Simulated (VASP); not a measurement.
Input of a VASP 6.6.1 run:

File POSCAR:

```
MgS
1.0
    0.0000000000      2.5872050300      2.5872050300
    2.5872050300      0.0000000000      2.5872050300
    2.5872050300      2.5872050300      0.0000000000
Mg S
1 1
Direct
    0.0000000000      0.0000000000      0.0000000000
    0.5000000000      0.5000000000      0.5000000000
```

File INCAR.step1:

```
SYSTEM = MgS
PREC = Accurate
ENCUT = 660
ISMEAR = -1
SIGMA = 0.1
LREAL = .FALSE.
LASPH = .TRUE.
NELM = 120
NBANDS = 11
GGA = PE
ALGO = Normal
EDIFF = 1E-5
LWAVE = .TRUE.
LCHARG = .FALSE.
GGA_COMPAT = .FALSE.
```

File INCAR.step2:

```
SYSTEM = MgS
PREC = Accurate
ENCUT = 660
EDIFF = 1E-6
ISMEAR = -1
SIGMA = 0.1
LREAL = .FALSE.
LASPH = .TRUE.
NELM = 120
ALGO = Normal
ISIF = 2
LWAVE = .FALSE.
LCHARG = .FALSE.
METAGGA = R2SCAN
LMIXTAU = .TRUE.
NBANDS = 11
ISTART = 1
GGA_COMPAT = .FALSE.
```

Contents of KPOINTS:

```
regular mesh
0
G
  9 9 9
  0 0 0
```

Potentials or basis: VASP PAW PBE potentials, release 64 (Mg, S).

Launch:

```sh
$ cat potpaw_PBE.64/Mg/POTCAR potpaw_PBE.64/S/POTCAR > POTCAR
$ cp INCAR.step1 INCAR
$ mpirun -np 1 vasp_std > vasp.out
$ cp INCAR.step2 INCAR
$ mpirun -np 1 vasp_std > vasp.out
```

**Question.** Estimate the pressure.

**Answer.** 0.9 GPa.

**Question.** Estimate the band gap on the k mesh.

**Answer.** 3.60 eV (least direct gap 4.76 eV).

Caveat: the PAW data sets were made with another functional, which shifts forces and pressure a little; an odd mesh through Γ misses points on the zone boundary, where band edges can lie.

Run time: the r2SCAN single point behind this (2 atoms in its input) needed 2 min of wall time on one MPI rank of Intel Xeon 8481C. The host was shared with other jobs, which can slow a run.
